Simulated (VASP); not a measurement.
# NaY3 (Pm-3m) in VASP: further runs

NaY3 is run at these levels: LDA; tasks: single point, relaxation of cell and atoms.

Everything below comes from runs of VASP 6.6.1. Logs are shortened: lines on timing, memory, paths and dates and some standing lists are left out, and cuts for length are marked.

**1. The cell of the first run**

The structure is cubic, space group Pm-3m (No. 221). The conventional cell has a = 4.912 Å, b = 4.912 Å, c = 4.912 Å, α = 90.00°, β = 90.00°, γ = 90.00°. Y (site symmetry 4/mmm) has 8 Y at 3.47 Å and 4 Na at 3.47 Å within 4.6 Å. Na (site symmetry m-3m) has 12 Y at 3.47 Å within 4.6 Å.

**2. Single point, LDA**

Input file INCAR:

```
PREC     = Accurate       # precision mode
ENCUT    = 500            # plane-wave cutoff, eV
EDIFF    = 1E-6           # SCF threshold, eV
ISMEAR   = -1             # smearing method
SIGMA    = 0.1            # smearing width, eV
LREAL    = F              # projectors in reciprocal space
LASPH    = T              # aspherical terms in the spheres
NELM     = 120            # most SCF steps
ALGO     = Normal         # electronic algorithm
ISIF     = 2              # what is computed and relaxed
LWAVE    = F              # write WAVECAR
LCHARG   = F              # write CHGCAR
GGA      = CA             # functional
NBANDS   = 28             # bands
GGA_COMPAT= F
```

Input file KPOINTS:

```
regular mesh
0
Gamma
  5 5 5
```

Input file POSCAR:

```
NaY3
1.0
    4.9115972546      0.0000000000      0.0000000000
    0.0000000000      4.9115972546      0.0000000000
    0.0000000000      0.0000000000      4.9115972546
Y Na
3 1
Direct
    0.0000000000      0.0000000000      0.0000000000
    0.0000000000      0.5000000000      0.5000000000
    0.5000000000      0.0000000000      0.5000000000
    0.5000000000      0.5000000000      0.0000000000
```

Potentials or basis: VASP PAW LDA potentials, release 64 (Y_sv, Na_pv).

Run with:

```bash
> cat potpaw_LDA.64/Y_sv/POTCAR potpaw_LDA.64/Na_pv/POTCAR > POTCAR
> mpirun -np 1 vasp_std > vasp.out
```

OUTCAR:

```text
PREC = Accurate
   ENCUT = 500
   EDIFF = 1E-6
   ISMEAR = -1
   LREAL = F
   LASPH = T
   NELM = 120
   ISIF = 2
   GGA = CA

 ion  position               nearest neighbor table
   1  0.000  0.000  0.000-   2 3.47   3 3.47   4 3.47   2 3.47   3 3.47   2 3.47   4 3.47   2 3.47
                             3 3.47   4 3.47   3 3.47   4 3.47
   2  0.000  0.500  0.500-   1 3.47   3 3.47   4 3.47   1 3.47   4 3.47   1 3.47   3 3.47   1 3.47
                             3 3.47   4 3.47   4 3.47   3 3.47
   3  0.500  0.000  0.500-   1 3.47   2 3.47   4 3.47   1 3.47   4 3.47   2 3.47   4 3.47   4 3.47
                             1 3.47   2 3.47   1 3.47   2 3.47
   4  0.500  0.500  0.000-   1 3.47   2 3.47   3 3.47   2 3.47   3 3.47   1 3.47   3 3.47   3 3.47
                             1 3.47   2 3.47   2 3.47   1 3.47

  LATTYP: Found a simple cubic cell.
 ALAT       =     4.9115972546

  Lattice vectors:

 A1 = (   4.9115972546,   0.0000000000,   0.0000000000)
 A2 = (   0.0000000000,   4.9115972546,   0.0000000000)
 A3 = (   0.0000000000,   0.0000000000,   4.9115972546)

Analysis of symmetry for initial positions (statically):
=====================================================================
 Subroutine PRICEL returns:
 Original cell was already a primitive cell.

 Routine SETGRP: Setting up the symmetry group for a
 simple cubic supercell.

 Subroutine GETGRP returns: Found 48 space group operations
 (whereof 16 operations were pure point group operations)
 out of a pool of 48 trial point group operations.

The static configuration has the point symmetry D_4h.
 The point group associated with its full space group is O_h .

Analysis of symmetry for dynamics (positions and initial velocities):
=====================================================================
 Subroutine PRICEL returns:
 Original cell was already a primitive cell.

 Routine SETGRP: Setting up the symmetry group for a
 simple cubic supercell.

 Subroutine GETGRP returns: Found 48 space group operations
 (whereof 16 operations were pure point group operations)
 out of a pool of 48 trial point group operations.

The dynamic configuration has the point symmetry D_4h.
 The point group associated with its full space group is O_h .

 Subroutine INISYM returns: Found 48 space group operations
 (whereof 16 operations are pure point group operations),
 and found     1 'primitive' translations

----------------------------------------------------------------------------------------

                                     Primitive cell

  volume of cell :     118.4863

  direct lattice vectors                    reciprocal lattice vectors
     4.911597255  0.000000000  0.000000000     0.203599755  0.000000000  0.000000000
     0.000000000  4.911597255  0.000000000     0.000000000  0.203599755  0.000000000
     0.000000000  0.000000000  4.911597255     0.000000000  0.000000000  0.203599755

  length of vectors
     4.911597255  4.911597255  4.911597255     0.203599755  0.203599755  0.203599755

  position of ions in fractional coordinates (direct lattice)
     0.000000000  0.000000000  0.000000000
     0.000000000  0.500000000  0.500000000
     0.500000000  0.000000000  0.500000000
     0.500000000  0.500000000  0.000000000

  ion indices of the primitive-cell ions
   primitive index   ion index
                 1           1
                 2           2
                 3           3
                 4           4

----------------------------------------------------------------------------------------

 KPOINTS: regular mesh

Automatic generation of k-mesh.
 Grid dimensions read from file:
 generate k-points for:    5    5    5

 Generating k-lattice:

  Cartesian coordinates                     Fractional coordinates (reciprocal lattice)
     0.040719951  0.000000000  0.000000000     0.200000000  0.000000000  0.000000000
     0.000000000  0.040719951  0.000000000     0.000000000  0.200000000  0.000000000
     0.000000000  0.000000000  0.040719951     0.000000000  0.000000000  0.200000000

  Length of vectors
     0.040719951  0.040719951  0.040719951

  Shift w.r.t. Gamma in fractional coordinates (k-lattice)
     0.000000000  0.000000000  0.000000000

 Subroutine IBZKPT returns following result:
 ===========================================

 Found     10 irreducible k-points:

 Following reciprocal coordinates:
            Coordinates               Weight
  0.000000  0.000000  0.000000      1.000000
  0.200000  0.000000  0.000000      6.000000
  0.400000  0.000000  0.000000      6.000000
  0.200000  0.200000  0.000000     12.000000
  0.400000  0.200000  0.000000     24.000000
  0.400000  0.400000  0.000000     12.000000
  0.200000  0.200000  0.200000      8.000000
  0.400000  0.200000  0.200000     24.000000
  0.400000  0.400000  0.200000     24.000000
  0.400000  0.400000  0.400000      8.000000
   k-points           NKPTS =     10   k-points in BZ     NKDIM =     10   number of bands    NBANDS=     28
   number of dos      NEDOS =    301   number of ions     NIONS =      4
   total plane-waves  NPLWV =  46656
   dimension x,y,z NGX =    36 NGY =   36 NGZ =   36
   dimension x,y,z NGXF=    72 NGYF=   72 NGZF=   72
   ions per type =               3   1
   NGX,Y,Z   is equivalent  to a cutoff of  12.19, 12.19, 12.19 a.u.
   NGXF,Y,Z  is equivalent  to a cutoff of  24.37, 24.37, 24.37 a.u.
 SYSTEM =  unknown system
   PREC   = accura    normal or accurate (medium, high low for compatibility)
   ISTART =      0    job   : 0-new  1-cont  2-samecut
   ICHARG =      2    charge: 1-file 2-atom 10-const
   ISPIN  =      1    spin polarized calculation?
   LNONCOLLINEAR =      F non collinear calculations
   LSORBIT =      F    spin-orbit coupling
   LASPH  =      T    aspherical Exc in radial PAW
   ENCUT  =  500.0 eV  36.75 Ry    6.06 a.u.   8.95  8.95  8.95*2*pi/ulx,y,z
   NELM   =    120;   NELMIN=  2; NELMDL= -5     # of ELM steps
   EDIFF  = 0.1E-05   stopping-criterion for ELM
   LREAL  =      F    real-space projection
   EDIFFG = 0.1E-04   stopping-criterion for IOM
   NSW    =      0    number of steps for IOM
   IBRION =     -1    ionic relax: 0-MD 1-quasi-New 2-CG
   NFREE  =      0    steps in history (QN), initial steepest desc. (CG)
   ISIF   =      2    stress and relaxation
   ISYM   =      2    0-nonsym 1-usesym 2-fastsym
   POTIM  = 0.5000    time-step for ionic-motion
   TEBEG  =    0.0;   TEEND  =   0.0 temperature during run
   PSTRESS=    0.0 pullay stress
   NELECT =      40.0000    total number of electrons
   NUPDOWN=      -1.0000    fix difference up-down
   EMIN   =  10.00;   EMAX   =-10.00  energy-range for DOS
   EFERMI =   0.00;   METHOD = LEGACY
   ISMEAR =    -1;   SIGMA  =   0.10  broadening in eV -4-tet -1-fermi 0-gaus
   EFERMI_NEDOS =   21; number of points for ismear=-14 and -15
   IALGO  =     38    algorithm
   IMIX   =      4    mixing-type and parameters
     AMIX     =   0.40;   BMIX     =  1.00
     AMIX_MAG =   1.60;   BMIX_MAG =  1.00
  volume/ion in A,a.u.               =      29.62       199.90
  Fermi-wavevector in a.u.,A,eV,Ry     =   1.139914  2.154125 17.679463  1.299404
  Thomas-Fermi vector in A             =   2.276617
   LORBIT       =      0    0 simple, 1 ext, 2 COOP (PROOUT), +10 PAW based schemes
   GGA     = CA    functional components
   LHFCALC =     F    Hartree Fock is set to
   AEXX    =    0.0000 exact exchange contribution
   IVDW    =     0    specifies the selected vdW correction
   LEPSILON=     F    determine dielectric tensor
   LRPA    =     F    only Hartree local field effects (RPA)
 non-spin polarized calculation
  energy-cutoff  :      500.00
  volume of cell :      118.49
 maximum number of plane-waves:      3034
 NGX is ok and might be reduce to    36

 number of electron      40.0000003 magnetization

 Free energy of the ion-electron system (eV)
  ---------------------------------------------------
  ext. energy  EPLUGINS =         0.00000000
  ---------------------------------------------------
  free energy    TOTEN  =       -21.17513578 eV

  energy without entropy =      -20.94584036  energy(sigma->0) =      -21.06048807

 E-fermi :   2.7319     XC(G=0):  -9.4672

 val. band max:        2.7253596198   @ k =   0.2000   0.2000   0.0000
 cond. band min:       2.7834806317   @ k =   0.4000   0.0000   0.0000
 fundamental gap:      0.0581210118
 Fermi energy:         2.7318558301

 k-point     1 :       0.0000    0.0000    0.0000
  band No.  band energies     occupation
      1     -39.7846      2.00000
      2     -39.6863      2.00000
      3     -39.6863      2.00000
      4     -20.8785      2.00000
      5     -20.8785      2.00000
      6     -20.8785      2.00000
[... 20 lines left out ...]
     27       5.6100      0.00000
     28       5.6100      0.00000

 k-point     2 :       0.2000    0.0000    0.0000
  band No.  band energies     occupation
      1     -39.7764      2.00000
      2     -39.6946      2.00000
      3     -39.6863      2.00000
      4     -20.8768      2.00000
      5     -20.8768      2.00000
      6     -20.8760      2.00000
[... 20 lines left out ...]
     27       5.9630      0.00000
     28       5.9630      0.00000

 k-point     3 :       0.4000    0.0000    0.0000
  band No.  band energies     occupation
      1     -39.7572      2.00000
      2     -39.7137      2.00000
      3     -39.6861      2.00000
      4     -20.8740      2.00000
      5     -20.8740      2.00000
      6     -20.8721      2.00000
[... 20 lines left out ...]
     27       5.2335      0.00000
     28       5.8296      0.00000

 k-point     4 :       0.2000    0.2000    0.0000
  band No.  band energies     occupation
      1     -39.7688      2.00000
      2     -39.6976      2.00000
      3     -39.6907      2.00000
      4     -20.8775      2.00000
      5     -20.8753      2.00000
      6     -20.8736      2.00000
[... 144 lines left out ...]
     27       5.4571      0.00000
     28       5.5655      0.00000

 k-point     9 :       0.4000    0.4000    0.2000
  band No.  band energies     occupation
      1     -39.7321      2.00000
      2     -39.7156      2.00000
      3     -39.7086      2.00000
      4     -20.8790      2.00000
      5     -20.8786      2.00000
      6     -20.8740      2.00000
[... 20 lines left out ...]
     27       5.2626      0.00000
     28       5.4858      0.00000

 k-point    10 :       0.4000    0.4000    0.4000
  band No.  band energies     occupation
      1     -39.7249      2.00000
      2     -39.7154      2.00000
      3     -39.7154      2.00000
      4     -20.8829      2.00000
      5     -20.8829      2.00000
      6     -20.8803      2.00000
[... 20 lines left out ...]
     27       5.4945      0.00000
     28       5.5002      0.00000

------------------------ aborting loop because EDIFF is reached ----------------------------------------

  FORCE on cell =-STRESS in cart. coord.  units (eV):
  Direction    XX          YY          ZZ          XY          YZ          ZX
  --------------------------------------------------------------------------------------
  -------------------------------------------------------------------------------------
  Total       -0.0829403     -0.0829403     -0.0829403      0.0000000     -0.0000000      0.0000000
  in kB       -1.1215224     -1.1215224     -1.1215224      0.0000000     -0.0000000      0.0000000
  external PRESSURE =      -1.1215224 kB  Pullay stress =       0.0000000 kB

 VOLUME and BASIS-vectors are now :
 -----------------------------------------------------------------------------
  energy-cutoff  :      500.00
  volume of cell :      118.49
      direct lattice vectors                 reciprocal lattice vectors
     4.911597255  0.000000000  0.000000000     0.203599755  0.000000000  0.000000000
     0.000000000  4.911597255  0.000000000     0.000000000  0.203599755  0.000000000
     0.000000000  0.000000000  4.911597255     0.000000000  0.000000000  0.203599755

 POSITION                                       TOTAL-FORCE (eV/Angst)
 -----------------------------------------------------------------------------------
      0.00000      0.00000      0.00000         0.000000      0.000000      0.000000
      0.00000      2.45580      2.45580         0.000000      0.000000      0.000000
      2.45580      0.00000      2.45580         0.000000      0.000000      0.000000
      2.45580      2.45580      0.00000         0.000000      0.000000      0.000000
 -----------------------------------------------------------------------------------
    total drift:                                0.000000      0.000000      0.000000

  FREE ENERGIE OF THE ION-ELECTRON SYSTEM (eV)
  ---------------------------------------------------
  free  energy   TOTEN  =       -21.1751357790 eV

  energy  without entropy=      -20.9458403597  energy(sigma->0) =      -21.06048807
```

Wall time 43 s (1 thread of Intel Xeon 8481C, shared host); peak memory 0.18 GiB.

Results:

- Free energy: -21.1751 eV
- Pressure: -0.1 GPa
- Band gap on the k mesh: zero (bands 20 and 21 overlap by 0.95 eV)

Levels at points of the mesh, in eV from the Fermi level:
```
           k point  band 18  band 19  band 20  band 21  band 22  band 23
(0.00, 0.00, 0.00)    -0.97    -0.97    -0.46    -0.46    -0.46     2.36
```

**3. Relaxation of cell and atoms, LDA**

Input file INCAR:

```
SYSTEM = NaY3
PREC     = Accurate       ! precision mode
ENCUT    = 500            ! plane-wave cutoff, eV
EDIFF    = 1E-7           ! SCF threshold, eV
ISMEAR   = -1             ! smearing method
SIGMA    = 0.1            ! smearing width, eV
LREAL    = .FALSE.        ! projectors in reciprocal space
LASPH    = .TRUE.         ! aspherical terms in the spheres
NELM     = 120            ! most SCF steps
ALGO     = Normal         ! electronic algorithm
ISIF     = 3              ! what is computed and relaxed
LWAVE    = .FALSE.        ! write WAVECAR
LCHARG   = .FALSE.        ! write CHGCAR
GGA      = CA             ! functional
IBRION   = 2              ! ionic algorithm
NSW      = 80             ! ionic steps
EDIFFG   = -0.03          ! ionic threshold
GGA_COMPAT= .FALSE.      
NELMIN   = 4
```

Input file KPOINTS:

```
Automatic mesh
0
G
  5 5 5
  0 0 0
```

POSCAR is that of step 2.

Potentials or basis: VASP PAW LDA potentials, release 64 (Y_sv, Na_pv).

Run with:

```bash
> cat potpaw_LDA.64/Y_sv/POTCAR potpaw_LDA.64/Na_pv/POTCAR > POTCAR
> mpirun -np 1 vasp_std > vasp.out
```

Run time: 63 s. Hardware: 1 thread of Intel Xeon (Emerald Rapids), shared host; peak memory 0.18 GiB.

The run converged. Its results:

- Free energy: -21.1751 eV
- Pressure after relaxing: -0.1 GPa
- Band gap on the k mesh: zero (bands 20 and 21 overlap by 0.95 eV)

Final structure:
```
Y Na
1.0
     4.91160    0.00000    0.00000
     0.00000    4.91160    0.00000
     0.00000    0.00000    4.91160
Y Na
3 1
Direct
  0.00000 0.00000 0.00000
  0.00000 0.50000 0.50000
  0.50000 0.00000 0.50000
  0.50000 0.50000 0.00000
```

Levels at points of the mesh, in eV from the Fermi level:
```
           k point  band 16  band 17  band 18  band 19  band 20  band 21  band 22  band 23  band 24
(0.00, 0.00, 0.00)    -4.65    -1.97    -0.97    -0.97    -0.46    -0.46    -0.46     2.36     2.36
```

Caveat: the relaxation stopped at its first step, so nothing moved.

The gap in the log of VASP goes by the Fermi energy; the results here count the filled bands.